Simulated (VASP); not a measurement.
WC, 2 atoms in the cell. Symmetry: P-6m2, No. 187, hexagonal system. The conventional cell has a = 2.919 Å, b = 2.919 Å, c = 2.844 Å, α = 90.00°, β = 90.00°, γ = 120.00°. Within 3.0 Å of W (site symmetry -6m2) lie 6 C at 2.21 Å and 8 W at 2.84 to 2.92 Å. C (site symmetry -6m2) has 6 W at 2.21 Å and 8 C at 2.84 to 2.92 Å within 3.0 Å. 

* Program: VASP 6.6.1
* Task: relaxation of shape and atoms at fixed volume
* Functional: PBEsol
* Potentials or basis: VASP PAW PBE potentials, release 64 (W_sv, C)
* Cutoff: 600 eV
* k mesh: 10 × 10 × 8
* Occupations: gaussian, width 0.05 eV
* Spin: no spin polarisation
* Dipole correction: no
* Further INCAR settings: ALGO = Normal; EDIFF = 1e-07; IBRION = 2; EDIFFG = -0.01; NSW = 60; ISIF = 4

Potentials or basis: VASP PAW PBE potentials, release 64 (W_sv, C).

Launch:

```console
$ cat potpaw_PBE.64/W_sv/POTCAR potpaw_PBE.64/C/POTCAR > POTCAR
$ mpirun -np 1 vasp_std > vasp.out
```

Hardware: 1 thread of Intel(R) Xeon(R) Processor (Emerald Rapids), with other jobs on the host.

Q: Estimate the wall time of this run.

A: Run time: 21 s on 1 thread of Intel(R) Xeon(R) Processor (Emerald Rapids), with other jobs on the host, peak memory 0.16 GiB. Counts: scf iterations 24, k points 70, ion steps 3.
